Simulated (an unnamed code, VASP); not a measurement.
# One calculation of KBr, two programs

```
Br K
1.0
     0.00000    3.30000    3.30000
     3.30000    0.00000    3.30000
     3.30000    3.30000    0.00000
Br K
1 1
Cartesian
  3.3000 3.3000 3.3000
  0.0000 0.0000 0.0000
```

Alike in both runs: task relaxation of cell and atoms; functional PBE0; k mesh 4 × 4 × 4; occupations fermi-dirac, width 0.05 eV; no spin polarisation.

|  | VASP | unnamed code |
| --- | --- | --- |
| version | VASP 6.6.1 | unnamed code |
| potentials or method | VASP PAW PBE potentials, release 64 (Br, K_sv) | unnamed-code PAW |
| plane-wave cutoff (eV) | 600 | 420 |
| valence electrons in the cell | 16 | 16 |

|  | VASP | unnamed code | unnamed code less VASP |
| --- | --- | --- | --- |
| gap on the k mesh at the Fermi level, each at its own relaxed structure (eV) | 6.24 | 6.24 | -0.006 |
| relaxed volume (Å³/atom) | 37.05 | 36.95 | -0.097 |
| relaxed length of the cell vector where the two differ most in proportion (Å) | 4.714 | 4.710 | -0.0041 |

Noted on the unnamed code's run: the plane-wave basis is chosen anew once the cell has moved, so the energies of steps on either side of that aren't comparable.

Time and hardware:

|  | VASP | unnamed code |
| --- | --- | --- |
| wall time | not given | 27 s |
| run on | 1 core | 2 threads |
| processor | Intel Xeon Platinum 8488C (Sapphire Rapids) | Arm Neoverse V1 |
| launch command | `mpirun -np 1 vasp_std > vasp.out` | `dft run input.yaml --threads 2 --pin off --max-ram 5632MiB --backend cpu --events-out ev --progress --plain --runs-dir out` |

Each time is that of a single run on a shared host, so it is rough. The unnamed code's time covers its whole relaxation, of 4 steps. The unnamed code was a development build.
